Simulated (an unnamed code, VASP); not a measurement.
# Two plane-wave programs on Te3WCl2

```
Te W Cl
1.0
     3.18946    1.84144    5.30169
    -3.18946    1.84144    5.30169
     0.00000   -3.68287    5.30169
Te W Cl
3 1 2
Direct
  0.00000 0.50000 0.50000
  0.50000 0.50000 0.00000
  0.50000 0.00000 0.50000
  0.50000 0.50000 0.50000
  0.12304 0.12304 0.12304
  0.87696 0.87696 0.87696
```

Change from the starting cell: species swapped into the Y2NiRu3 type (R-3m, No. 166).

Alike in both runs: task relaxation of cell and atoms; functional PBE; k mesh 3 × 3 × 3; occupations gaussian, width 0.1 eV; collinear spin.

|  | VASP | unnamed code |
| --- | --- | --- |
| version | VASP 6.6.1 | unnamed code |
| potentials or method | VASP PAW PBE potentials, release 64 (Te, W_sv, Cl), cutoff 600 eV | scalar-relativistic, plane waves, PAW |
| valence electrons in the cell | 46 | 76 |

The unnamed code gave:

```
gap on the k mesh at the Fermi level, each at its own relaxed structure (eV) : none
net moment per atom (μB)                                                     : 0.59
size of the moment on the site where the two differ most (μB)                : 2.50
relaxed volume (Å³/atom)                                                     : 25.75
relaxed cell length with the largest relative difference (Å)                 : 5.876
```

Problem. Which values does VASP return?

Solution. gap on the k mesh at the Fermi level, each at its own relaxed structure (eV): none; net moment per atom (μB): 0.59; size of the moment on the site where the two differ most (μB): 2.52; relaxed volume (Å³/atom): 25.77; relaxed cell length with the largest relative difference (Å): 5.856.

Site moments also hang on the region over which each program counts them. A gap of «none» marks a metal or a gap that the smearing closes. VASP's potentials hold 46 valence electrons a cell and the unnamed code's 76, so a difference there can come from the potentials and not from the codes. The unnamed code's warnings: no starting moments.

The k mesh is coarse, so the values compare programs but aren't converged. Neither program's run includes spin-orbit coupling. Noted on VASP's run: the volume moved by over 15 %.

Cost of the runs:

- unnamed code: 24 s of wall time on 1 thread of an Intel Xeon 6975P-C (Granite Rapids), started by `dft run input.yaml --threads 1 --pin off --max-ram 2560MiB --backend cpu --events-out ev --progress --plain --runs-dir out`.

Each time is that of a single run on a shared host, so it is rough. The unnamed code's time covers its whole relaxation, of 6 steps. The unnamed code was a development build. These times show the scale of the cost.
